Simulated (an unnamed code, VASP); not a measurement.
## One calculation of Si2Mo, two programs

```xyz
9
Lattice="4.5287 0.0000 0.0000 -2.2643 4.0012 0.0000 0.0000 0.0000 6.5666" Properties=species:S:1:pos:R:3 pbc="T T T"
Si   -1.1491    3.3443    5.4721
Si    1.1152    0.6569    1.0944
Si    2.2643    2.6875    3.2833
Si    3.4135    0.6569    5.4721
Si    1.1491    3.3443    1.0944
Si    0.0000    1.3137    3.2833
Mo    2.2643    0.0000    3.2833
Mo   -1.1322    2.0006    1.0944
Mo    1.1322    2.0006    5.4721
```

Change from the starting cell: strain -0.0100 x Voigt [1, -1, 0, 0, 0, 0], atoms carried along.

Alike in both runs: task single point; functional PBEsol; k mesh 12 × 12 × 6; occupations gaussian, width 0.15 eV; no spin polarisation.

|  | VASP | unnamed code |
| --- | --- | --- |
| version | VASP 6.6.1 | unnamed code |
| potentials or method | VASP PAW PBE potentials, release 64 (Si, Mo_sv) | scalar-relativistic, plane waves, PAW |
| plane-wave cutoff (eV) | 520 | 420 |
| valence electrons in the cell | 66 | 66 |

|  | VASP | unnamed code | unnamed code less VASP |
| --- | --- | --- | --- |
| pressure (GPa) | 0.5 | 0.1 | -0.39 |
| traceless stress, the component that is largest in VASP (GPa) | 3.55 | 3.55 | +0.005 |
| rms of the force components (eV/Å) | 0.010 | 0.010 | +0.0002 |

VASP's potentials were made for PBE, not for PBEsol. Atom by atom the forces differ by 0.001 eV/Å (rms over components).

How long it took:

|  | VASP | unnamed code |
| --- | --- | --- |
| wall time | not given | 60 s |
| run on | 1 core | 2 threads |
| processor | Intel Xeon 8259CL | Intel Xeon at 2.5 GHz (Skylake/Cascade Lake) |
| launch command | `mpirun -np 1 vasp_std > vasp.out` | `dft run input.yaml --threads 2 --pin off --max-ram 5120MiB --backend cpu --events-out ev --progress --plain --runs-dir out` |

Each time is that of a single run on a shared host, so it is rough. A run may also have computed things that aren't shown. The unnamed code was a development build. These times show the scale of the cost.
